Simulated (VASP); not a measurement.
# BiSb: single point with LDA

The system is BiSb.

```
Sb Bi
1.0
     2.18061    1.25897    3.81722
    -2.18061    1.25897    3.81722
     0.00000   -2.51795    3.81722
Sb Bi
1 1
Direct
  0.78574 0.78574 0.78574
  0.23647 0.23647 0.23647
```

This cell differs from its parent crystal: atoms shifted along a free coordinate, c/a of the conventional cell at fixed volume 2.6258.

| Quantity | Value |
| --- | --- |
| Program | VASP 6.6.1 |
| Task | single point |
| Functional | LDA |
| Potentials or basis | VASP PAW LDA potentials, release 64 (Sb, Bi_d) |
| Cutoff | 500 eV |
| k mesh | 9 × 9 × 9 |
| Occupations | gaussian, width 0.03 eV |
| Spin | no spin polarisation |
| Dipole correction | no |
| Further INCAR settings | ALGO = Normal; EDIFF = 1e-06; NBANDS = 17 |

* Pressure: 4.0 GPa
* Largest force: 1.403 eV/Å
* Band gap on the k mesh: 0.27 eV (least direct gap 0.59 eV)

Forces in eV/Å, atoms in the order of the input:
```
Sb   0.000  0.000 -1.403
Bi   0.000  0.000  1.403
```

Stress tensor (GPa, compression positive):
```
4.45 0.00 0.00
0.00 4.45 0.00
0.00 0.00 3.26
```

Levels at points of the mesh, in eV from the valence-band top:
```csv
k point,band 6,band 7,band 8,band 9,band 10,band 11,band 12,band 13,band 14,band 15
"(0.00, 0.00, 0.00)",-13.28,-5.58,-1.53,-1.53,-1.30,1.81,2.97,2.97,5.91,5.91
```

Wall time 73 s on 1 thread of Intel Xeon 8481C, with other jobs on the host, peak memory 0.23 GiB.

Caveat: the cell stands under pressure; spin-orbit coupling is left out, which moves the levels of the heavy elements; forces of over 1 eV/Å act on the atoms, so gaps and moduli don't describe the material at rest. A k mesh can miss the band edges.
